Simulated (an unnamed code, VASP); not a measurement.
## One calculation of Sb, two programs

```
CELL_PARAMETERS angstrom
2.16000 1.24708 3.69712
-2.16000 1.24708 3.69712
0.00000 -2.49416 3.69712
ATOMIC_POSITIONS crystal
Sb 0.23554 0.23554 0.23554
Sb 0.76446 0.76446 0.76446
```

Alike in both runs: task single point; functional PBEsol; k mesh 12 × 12 × 12; occupations gaussian, width 0.05 eV; no spin polarisation.

|  | VASP | unnamed code |
| --- | --- | --- |
| version | VASP 6.6.1 | unnamed code |
| potentials or method | VASP PAW PBE potentials, release 64 (Sb_d_GW) | scalar-relativistic, plane waves, PAW |
| plane-wave cutoff (eV) | 500 | 420 |
| valence electrons in the cell | 30 | 30 |

The unnamed code gave:

- pressure (GPa): 0.0
- traceless stress, the component that is largest in VASP (GPa): -0.07

Task: Which values does VASP return?

Result: Pressure (GPa): -0.1; traceless stress, the component that is largest in VASP (GPa): -0.07.

VASP's potentials were made for PBE, not for PBEsol. With one functional, cell and mesh, what is left measures potentials, basis and numerics.

Spin-orbit coupling is off throughout.
